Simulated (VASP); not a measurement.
A run of VASP 6.6.1 is set up as follows.

File INCAR:

```
  PREC = Accurate
  ENCUT = 600
  EDIFF = 1E-6
  ISMEAR = 0
  SIGMA = 0.1
  LREAL = F
  LASPH = T
  NELM = 60
  ALGO = Normal
  ISIF = 3
  LWAVE = F
  LCHARG = F
  GGA = PE
  IBRION = 2
  NSW = 90
  EDIFFG = -0.04
```

KPOINTS

```
Automatic mesh
0
Gamma
  6 6 4
```

File POSCAR:

```
NaW
1.0
    2.6720850891      0.0000000000      0.0000000000
    0.0000000000      2.6720850891      0.0000000000
    0.0000000000      0.0000000000      5.9859326738
Na W
1 1
Direct
    0.5000000000      0.5000000000      0.0000000000
    0.5000000000      0.5000000000      0.5000000000
```

Potentials or basis: VASP PAW PBE potentials, release 64 (Na_pv, W_sv).

Command:

```sh
$ cat potpaw_PBE.64/Na_pv/POTCAR potpaw_PBE.64/W_sv/POTCAR > POTCAR
$ mpirun -np 1 vasp_std > vasp.out
```

(1) Predict the space group after relaxing (to 0.1 Å).

(2) What does it give for the relaxed volume?

(3) Predict the band gap on the k mesh.

(4) Estimate the relaxed cell.

Results:

(1) P4/mmm (No. 123).

(2) 20.14 Å³/atom.

(3) zero (an odd number of electrons rules out a gap without spin polarisation).

(4) a = 2.599 Å, b = 2.599 Å, c = 5.962 Å, α = 90.00°, β = 90.00°, γ = 90.00°.

Caveat: the k points lie up to 0.40 Å⁻¹ apart in the final cell, too coarse for converged energies and pressures of a metal; spin-orbit coupling is left out, which moves the levels of the heavy elements.

The PBE cell relaxation behind this (2 atoms in its input) took 24 s of wall time on one MPI rank of Intel Xeon 6975P-C (Granite Rapids). The host was shared with other jobs.
